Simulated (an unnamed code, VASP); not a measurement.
**ZnF2: VASP beside the unnamed code**

```
CELL_PARAMETERS angstrom
4.70381 0.00000 0.00000
0.00000 4.70381 0.00000
0.00000 0.00000 3.12913
ATOMIC_POSITIONS crystal
Zn 0.00000 0.00000 0.00000
Zn 0.50000 0.50000 0.50000
F 0.30321 0.30321 0.00000
F 0.19679 0.80321 0.50000
F 0.69679 0.69679 0.00000
F 0.80321 0.19679 0.50000
```

Alike in both runs: functional r2SCAN; k mesh 6 × 6 × 8; occupations fermi-dirac, width 0.02 eV; no spin polarisation.

The unnamed code relaxed the structure, and its values are those at the end. VASP's run is a single point on that final structure, the one shown.

|  | VASP | unnamed code |
| --- | --- | --- |
| version | VASP 6.6.1 | unnamed code |
| potentials or method | VASP PAW PBE potentials, release 64 (Zn, F) | PAW plane waves |
| plane-wave cutoff (eV) | 660 | 500 |
| valence electrons in the cell | 52 | 52 |

|  | VASP | unnamed code | unnamed code less VASP |
| --- | --- | --- | --- |
| gap on the k mesh at the Fermi level (eV) | 4.22 | 4.27 | +0.055 |
| pressure (GPa) | 0.2 | 0.0 | -0.19 |
| rms of the force components (eV/Å) | 0.006 | 0.000 | -0.0062 |

VASP's potentials were made for PBE, not for r2SCAN. With one functional, cell and mesh, what is left measures potentials, basis and numerics.

Cost of the runs:

|  | VASP | unnamed code |
| --- | --- | --- |
| wall time | not given | 13 s |
| run on | 1 core | 2 threads |
| processor | virtual AMD Turin | AMD EPYC 9R45 (Zen 5) |
| launch command | `mpirun -np 1 vasp_std > vasp.out` | `dft run input.yaml --threads 2 --pin off --max-ram 5632MiB --backend cpu --events-out ev --progress --plain --runs-dir out` |

Each run was timed once on a host shared with other jobs, which can slow it. The unnamed code's time covers its whole relaxation, of 5 steps. The unnamed code was a development build.
